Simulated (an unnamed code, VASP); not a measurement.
## NaF: VASP beside the unnamed code

```
Na F
1.0
     0.00000    2.51000    2.53126
     2.51000    0.00000    2.53126
     2.51000    2.51000    0.00000
Na F
1 1
Direct
  0.00000 0.00000 0.00000
  0.25000 0.25000 0.25000
```

Change from the starting cell: biaxial_xy strain -0.8%.

Alike in both runs: task single point; functional PBE; k mesh 8 × 8 × 8; occupations fermi-dirac, width 0.02 eV; no spin polarisation.

|  | VASP | unnamed code |
| --- | --- | --- |
| version | VASP 6.6.1 | unnamed code |
| potentials or method | VASP PAW PBE potentials, release 64 (Na_pv, F) | plane waves, PAW |
| plane-wave cutoff (eV) | 520 | 420 |
| valence electrons in the cell | 14 | 16 |

VASP gave:

| Item | Value |
| --- | --- |
| gap on the k mesh at the Fermi level (eV) | 5.67 |
| pressure (GPa) | 2.7 |

Question: Estimate the unnamed code's values.

Answer: gap on the k mesh at the Fermi level (eV): 5.68; pressure (GPa): 2.7.

VASP's potentials hold 14 valence electrons a cell and the unnamed code's 16, so a difference there can come from the potentials and not from the codes.
